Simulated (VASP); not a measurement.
# Mg (Fm-3m) in VASP: notebook, part 2 of 2

VASP 6.6.1. Earlier steps stand in the parts before.

### 3 Relaxation of cell and atoms, PBEsol

This run uses another cell than the first one, of 23.24 Å³/atom.

Contents of INCAR:

```
SYSTEM = Mg
ALGO = Normal
EDIFF = 1E-7
EDIFFG = -0.02
ENCUT = 600
GGA = PS
GGA_COMPAT = .FALSE.
IBRION = 2
ISIF = 3
ISMEAR = 0
LASPH = .TRUE.
LCHARG = .FALSE.
LREAL = .FALSE.
LWAVE = .FALSE.
NELM = 120
NELMIN = 4
NSW = 50
PREC = Accurate
SIGMA = 0.05
```

Contents of KPOINTS:

```
k-points
0
G
  9 9 9
  0 0 0
```

Contents of POSCAR:

```
Mg
1.0
    0.0000000000      2.2650000000      2.2650000000
    2.2650000000      0.0000000000      2.2650000000
    2.2650000000      2.2650000000      0.0000000000
Mg
1
Direct
    0.0000000000      0.0000000000      0.0000000000
```

Potentials or basis: VASP PAW PBE potentials, release 64 (Mg).

Launch:

```
$ cat potpaw_PBE.64/Mg/POTCAR > POTCAR
$ mpirun -np 1 vasp_std > vasp.out
```

OUTCAR:

```text
SYSTEM = Mg
   EDIFF = 1E-7
   EDIFFG = -0.02
   ENCUT = 600
   GGA = PS
   IBRION = 2
   ISIF = 3
   ISMEAR = 0
   LASPH = .TRUE.
   LREAL = .FALSE.
   NELM = 120
   NELMIN = 4
   NSW = 50
   PREC = Accurate

 ion  position               nearest neighbor table
   1  0.000  0.000  0.000-

  LATTYP: Found a face centered cubic cell.
 ALAT       =     4.5300000000

  Lattice vectors:

 A1 = (   0.0000000000,   2.2650000000,   2.2650000000)
 A2 = (   2.2650000000,   0.0000000000,   2.2650000000)
 A3 = (   2.2650000000,   2.2650000000,   0.0000000000)

Analysis of symmetry for initial positions (statically):
=====================================================================
 Subroutine PRICEL returns:
 Original cell was already a primitive cell.

 Routine SETGRP: Setting up the symmetry group for a
 face centered cubic supercell.

 Subroutine GETGRP returns: Found 48 space group operations
 (whereof 48 operations were pure point group operations)
 out of a pool of 48 trial point group operations.

The static configuration has the point symmetry O_h .

Analysis of symmetry for dynamics (positions and initial velocities):
=====================================================================
 Subroutine PRICEL returns:
 Original cell was already a primitive cell.

 Routine SETGRP: Setting up the symmetry group for a
 face centered cubic supercell.

 Subroutine GETGRP returns: Found 48 space group operations
 (whereof 48 operations were pure point group operations)
 out of a pool of 48 trial point group operations.

The dynamic configuration has the point symmetry O_h .

 Subroutine INISYM returns: Found 48 space group operations
 (whereof 48 operations are pure point group operations),
 and found     1 'primitive' translations

----------------------------------------------------------------------------------------

                                     Primitive cell

  volume of cell :      23.2399

  direct lattice vectors                    reciprocal lattice vectors
     0.000000000  2.265000000  2.265000000    -0.220750552  0.220750552  0.220750552
     2.265000000  0.000000000  2.265000000     0.220750552 -0.220750552  0.220750552
     2.265000000  2.265000000  0.000000000     0.220750552  0.220750552 -0.220750552

  length of vectors
     3.203193719  3.203193719  3.203193719     0.382351172  0.382351172  0.382351172

  position of ions in fractional coordinates (direct lattice)
     0.000000000  0.000000000  0.000000000

  ion indices of the primitive-cell ions
   primitive index   ion index
                 1           1

----------------------------------------------------------------------------------------

 KPOINTS: k-points

Automatic generation of k-mesh.
 Grid dimensions read from file:
 generate k-points for:    9    9    9

 Generating k-lattice:

[... 23 lines left out ...]
  0.111111  0.111111  0.000000      6.000000
[... 16 lines left out ...]
 -0.333333  0.333333  0.000000     12.000000
  0.444444  0.444444  0.000000      6.000000
 [... further k-points ...]
   k-points           NKPTS =     35   k-points in BZ     NKDIM =     35   number of bands    NBANDS=      5
   number of dos      NEDOS =    301   number of ions     NIONS =      1
   total plane-waves  NPLWV =  21952
   dimension x,y,z NGX =    28 NGY =   28 NGZ =   28
   dimension x,y,z NGXF=    56 NGYF=   56 NGZF=   56
   ions per type =               1
   NGX,Y,Z   is equivalent  to a cutoff of  14.53, 14.53, 14.53 a.u.
   NGXF,Y,Z  is equivalent  to a cutoff of  29.06, 29.06, 29.06 a.u.
 SYSTEM =  Mg
   PREC   = accura    normal or accurate (medium, high low for compatibility)
   ISTART =      0    job   : 0-new  1-cont  2-samecut
   ICHARG =      2    charge: 1-file 2-atom 10-const
   ISPIN  =      1    spin polarized calculation?
   LNONCOLLINEAR =      F non collinear calculations
   LSORBIT =      F    spin-orbit coupling
   LASPH  =      T    aspherical Exc in radial PAW
   ENCUT  =  600.0 eV  44.10 Ry    6.64 a.u.   6.40  6.40  6.40*2*pi/ulx,y,z
   NELM   =    120;   NELMIN=  4; NELMDL= -5     # of ELM steps
   EDIFF  = 0.1E-06   stopping-criterion for ELM
   LREAL  =      F    real-space projection
   EDIFFG = -.2E-01   stopping-criterion for IOM
   NSW    =     50    number of steps for IOM
   IBRION =      2    ionic relax: 0-MD 1-quasi-New 2-CG
   NFREE  =      1    steps in history (QN), initial steepest desc. (CG)
   ISIF   =      3    stress and relaxation
   ISYM   =      2    0-nonsym 1-usesym 2-fastsym
   POTIM  = 0.5000    time-step for ionic-motion
   TEBEG  =    0.0;   TEEND  =   0.0 temperature during run
   PSTRESS=    0.0 pullay stress
   NELECT =       2.0000    total number of electrons
   NUPDOWN=      -1.0000    fix difference up-down
   EMIN   =  10.00;   EMAX   =-10.00  energy-range for DOS
   EFERMI =   0.00;   METHOD = LEGACY
   ISMEAR =     0;   SIGMA  =   0.05  broadening in eV -4-tet -1-fermi 0-gaus
   EFERMI_NEDOS =   21; number of points for ismear=-14 and -15
   IALGO  =     38    algorithm
   IMIX   =      4    mixing-type and parameters
     AMIX     =   0.40;   BMIX     =  1.00
     AMIX_MAG =   1.60;   BMIX_MAG =  1.00
  volume/ion in A,a.u.               =      23.24       156.83
  Fermi-wavevector in a.u.,A,eV,Ry     =   0.722781  1.365858  7.107848  0.522412
  Thomas-Fermi vector in A             =   1.812831
   LORBIT       =      0    0 simple, 1 ext, 2 COOP (PROOUT), +10 PAW based schemes
   GGA     = PS    functional components
   LHFCALC =     F    Hartree Fock is set to
   AEXX    =    0.0000 exact exchange contribution
   IVDW    =     0    specifies the selected vdW correction
   LEPSILON=     F    determine dielectric tensor
   LRPA    =     F    only Hartree local field effects (RPA)
 conjugate gradient relaxation of ions
 non-spin polarized calculation
 Gauss-broadening in eV      SIGMA  =   0.05
  energy-cutoff  :      600.00
  volume of cell :       23.24
 maximum number of plane-waves:       785
 NGX is ok and might be reduce to    28

--------------------------------------- Ionic step        1  -------------------------------------------

 number of electron       2.0000000 magnetization

 Free energy of the ion-electron system (eV)
  ---------------------------------------------------
  ext. energy  EPLUGINS =         0.00000000
  ---------------------------------------------------
  free energy    TOTEN  =        -1.70361636 eV

  energy without entropy =       -1.70299792  energy(sigma->0) =       -1.70330714

------------------------ aborting loop because EDIFF is reached ----------------------------------------

  FORCE on cell =-STRESS in cart. coord.  units (eV):
  Direction    XX          YY          ZZ          XY          YZ          ZX
  --------------------------------------------------------------------------------------
  -------------------------------------------------------------------------------------
  Total       -0.1309859     -0.1309859     -0.1309859      0.0000000      0.0000000      0.0000000
  in kB       -9.0302661     -9.0302661     -9.0302661      0.0000000      0.0000000      0.0000000
  external PRESSURE =      -9.0302661 kB  Pullay stress =       0.0000000 kB
[... 57 lines left out ...]
--------------------------------------- Ionic step        3  -------------------------------------------

 number of electron       2.0000000 magnetization

 Free energy of the ion-electron system (eV)
  ---------------------------------------------------
  ext. energy  EPLUGINS =         0.00000000
  ---------------------------------------------------
  free energy    TOTEN  =        -1.70532212 eV

  energy without entropy =       -1.70458811  energy(sigma->0) =       -1.70495511

 E-fermi :   2.5861     XC(G=0):  -8.5765

 val. band max:        2.5307712334   @ k =  -0.4444   0.2222   0.0000
 cond. band min:       2.5904879175   @ k =  -0.4444   0.4444   0.0000
 fundamental gap:      0.0597166841
 Fermi energy:         2.5861131002

 k-point     1 :       0.0000    0.0000    0.0000
  band No.  band energies     occupation
      1      -4.3264      2.00000
      2      15.0766      0.00000
      3      15.0766      0.00000
      4      15.0766      0.00000
      5      17.0823      0.00000
[... 177 lines left out ...]
 k-point    24 :       0.4444    0.4444    0.0000
  band No.  band energies     occupation
      1       1.3731      2.00000
      2       4.6596      0.00000
      3       8.8560      0.00000
      4       9.7338      0.00000
      5       9.7338      0.00000

 [... further k-points ...]

------------------------ aborting loop because EDIFF is reached ----------------------------------------

  FORCE on cell =-STRESS in cart. coord.  units (eV):
  Direction    XX          YY          ZZ          XY          YZ          ZX
  --------------------------------------------------------------------------------------
  -------------------------------------------------------------------------------------
  Total       -0.0010474     -0.0010474     -0.0010474      0.0000000      0.0000000      0.0000000
  in kB       -0.0740835     -0.0740835     -0.0740835      0.0000000      0.0000000      0.0000000
  external PRESSURE =      -0.0740835 kB  Pullay stress =       0.0000000 kB
[... 16 lines left out ...]
  FREE ENERGIE OF THE ION-ELECTRON SYSTEM (eV)
  ---------------------------------------------------
  free  energy   TOTEN  =        -1.7053221186 eV

  energy  without entropy=       -1.7045881080  energy(sigma->0) =       -1.70495511

 reached required accuracy - stopping structural energy minimisation
```

It took 17 s on 1 thread of Intel Xeon 8259CL, shared host; peak memory 0.16 GiB.

What came out:

| Property | Result |
| --- | --- |
| Free energy | -1.7053 eV |
| Relaxed volume | 22.65 Å³/atom |
| Relaxed cell | a = 3.176 Å, b = 3.176 Å, c = 3.176 Å, α = 60.00°, β = 60.00°, γ = 60.00° |
| Space group after relaxing (to 0.1 Å) | Fm-3m (No. 225) |
| Energy gained by relaxing | 1.7 meV/atom |
| Ionic steps | 3 |
| Pressure after relaxing | 0.0 GPa |
| Band gap on the k mesh | zero (bands 1 and 2 overlap by 1.41 eV) |

The path:
| step | energy change (eV) | largest force (eV/Å) | pressure (GPa) | volume (Å³) |
| --- | --- | --- | --- | --- |
| 1 | 0.0000 | 0.0000 | -0.90 | 23.24 |
| 2 | -0.0016 | 0.0000 | -0.25 | 22.80 |
| 3 | -0.0017 | 0.0000 | -0.01 | 22.65 |

Final structure:
```
CELL_PARAMETERS angstrom
0.00000 2.24576 2.24576
2.24576 0.00000 2.24576
2.24576 2.24576 0.00000
ATOMIC_POSITIONS crystal
Mg 0.00000 0.00000 0.00000
```

Levels at points of the mesh, in eV from the Fermi level:
| k point | band 1 | band 2 | band 3 | band 4 | band 5 |
| --- | --- | --- | --- | --- | --- |
| (0.00, 0.00, 0.00) | -6.91 | 12.49 | 12.49 | 12.49 | 14.50 |

Caveat: the PAW data sets were made with another functional, which shifts forces and pressure a little.

The gap in the log of VASP goes by the Fermi energy; the results here count the filled bands.